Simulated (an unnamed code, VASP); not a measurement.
# One calculation of BN, two programs

INCAR

```
SYSTEM = BN
PREC = Accurate
ENCUT = 520
EDIFF = 1E-6
ISMEAR = 0
SIGMA = 0.05
LREAL = .False.
LASPH = .True.
NELM = 100
ALGO = Normal
ISIF = 2
LWAVE = .False.
LCHARG = .True.
GGA = PE
IVDW = 12
LELF = .True.
LVHAR = .True.
NBANDS = 26
```

Contents of KPOINTS:

```
Automatic mesh
0
Gamma
  10 10 2
  0 0 0
```

POSCAR

```
BN
1.0
   -2.5064381127      0.0000000000      0.0000000000
   -1.2532190563     -2.1706390786      0.0000000000
   -1.0025752451      0.0000000000     13.2336949040
B N
4 4
Direct
   -0.0166666667      0.3333333333      0.8750000000
    0.1833333333      0.3333333333      0.3750000000
    0.6166666667      0.6666666667      0.1250000000
    0.4166666667      0.6666666667      0.6250000000
    0.2833333333      0.3333333333      0.1250000000
    0.0833333333      0.3333333333      0.6250000000
    0.3166666667      0.6666666667      0.8750000000
    0.5166666667      0.6666666667      0.3750000000
```

Input for the unnamed code:

```yaml
crystal:
  lattice:
    - [-2.5064381127, 0.0, 0.0]
    - [-1.2532190563, -2.1706390786, 0.0]
    - [-1.0025752451, 0.0, 13.233694904]
  atoms:
    - { symbol: B, position: [-0.0166666667, 0.3333333333, 0.875] }
    - { symbol: B, position: [0.1833333333, 0.3333333333, 0.375] }
    - { symbol: B, position: [0.6166666667, 0.6666666667, 0.125] }
    - { symbol: B, position: [0.4166666667, 0.6666666667, 0.625] }
    - { symbol: "N", position: [0.2833333333, 0.3333333333, 0.125] }
    - { symbol: "N", position: [0.0833333333, 0.3333333333, 0.625] }
    - { symbol: "N", position: [0.3166666667, 0.6666666667, 0.875] }
    - { symbol: "N", position: [0.5166666667, 0.6666666667, 0.375] }
basis:
  ecutwfc: 420
kpoints:
  mp_grid: { grid: [10, 10, 2] }
hamiltonian:
  xc: pbe
  dispersion: d3bj
scf:
  occupations: { method: gaussian, width: 0.05 }
output:
  forces: true
  stress: true
  eigenvalues: true
```

Alike in both runs: task single point; functional PBE; dispersion D3(BJ); k mesh 10 × 10 × 2; occupations gaussian, width 0.05 eV; no spin polarisation.

|  | VASP | unnamed code |
| --- | --- | --- |
| version | VASP 6.6.1 | unnamed code |
| potentials or method | VASP PAW PBE potentials, release 64 (B, N) | scalar-relativistic, plane waves, PAW |
| plane-wave cutoff (eV) | 520 | 420 |
| valence electrons in the cell | 32 | 32 |

The unnamed code gave:

| Item | Value |
| --- | --- |
| gap on the k mesh at the Fermi level (eV) | 3.93 |
| least direct gap on the mesh (eV) | 4.27 |
| pressure (GPa) | 0.0 |
| traceless stress, the component that is largest in VASP (GPa) | 0.20 |
| rms of the force components (eV/Å) | 0.016 |

Task: Estimate VASP's values.

Result: gap on the k mesh at the Fermi level (eV): 3.92; least direct gap on the mesh (eV): 4.27; pressure (GPa): 0.1; traceless stress, the component that is largest in VASP (GPa): 0.20; rms of the force components (eV/Å): 0.016.

Atom by atom the forces differ by 0.000 eV/Å (rms over components).

Time and hardware:

- unnamed code: 4.4 s of wall time on 2 threads of an Arm Neoverse V1, started by `dft run input.yaml --threads 2 --pin off --max-ram 5120MiB --backend cpu --events-out ev --progress --plain --runs-dir out`.

Each run was timed once on a shared host, so it is rough. A time includes anything else that the run computed. The unnamed code was a development build.
